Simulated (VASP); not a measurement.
Set up this calculation in VASP 6.6.1, as the native input.

- Task: single point
- Functional: PBE
- Dispersion: D3(BJ)
- Potentials or basis: VASP PAW PBE potentials, release 64 (Zr_sv, N)
- Cutoff: 520 eV
- k mesh: 12 × 12 × 1
- Occupations: gaussian, width 0.1 eV
- Spin: no spin polarisation
- Dipole correction: yes
- Further INCAR settings: ALGO = Normal; EDIFF = 1e-06; NBANDS = 38; NELMDL = -8

The structure of Zr2N lies in POSCAR:

```
Zr2N
1.0
    3.2174033418      0.0000000000      0.0000000000
   -1.6087016709      2.7863530283      0.0000000000
    0.0000000000      0.0000000000     22.4910054321
Zr N
4 2
Direct
    0.3333333333      0.6666666667      0.3110355710
    0.6666666667      0.3333333333      0.2000799837
    0.0000000000      1.3333333333      0.5998400326
    0.3333333333      1.0000000000      0.4888844454
    0.0000000000      0.0000000000      0.2555577773
   -0.3333333333      0.6666666667      0.5443622390
```

This cell differs from its parent crystal: layers slid over each other.

These files were run (other wordings do the same):

INCAR

```
SYSTEM = Zr2N
ALGO = Normal ; DIPOL = 0.5 0.5 0.400
EDIFF = 1E-6 ; ENCUT = 520
GGA = PE ; GGA_COMPAT = .FALSE.
IDIPOL = 3 ; ISIF = 2
ISMEAR = 0 ; IVDW = 12
LASPH = .TRUE. ; LCHARG = .FALSE.
LDIPOL = .TRUE. ; LREAL = .FALSE.
LWAVE = .FALSE. ; NBANDS = 38
NELM = 120 ; NELMDL = -8
PREC = Accurate ; SIGMA = 0.1
```

KPOINTS

```
k-points
0
G
  12 12 1
  0 0 0
```

Potentials or basis: VASP PAW PBE potentials, release 64 (Zr_sv, N).

Command:

```sh
$ cat potpaw_PBE.64/Zr_sv/POTCAR potpaw_PBE.64/N/POTCAR > POTCAR
$ mpirun -np 1 vasp_std > vasp.out
```

Results of the run:

- Largest force: 1.196 eV/Å
- Band gap on the k mesh: zero (bands 29 and 30 overlap by 0.65 eV)
- Dispersion energy per atom: -0.318 eV

Caveat: the cell differs from its parent crystal (layers slid over each other).

Wall time 14 min on 1 thread of Oxide Virtual Turin-like Processor (shared host), peak memory 0.56 GiB.
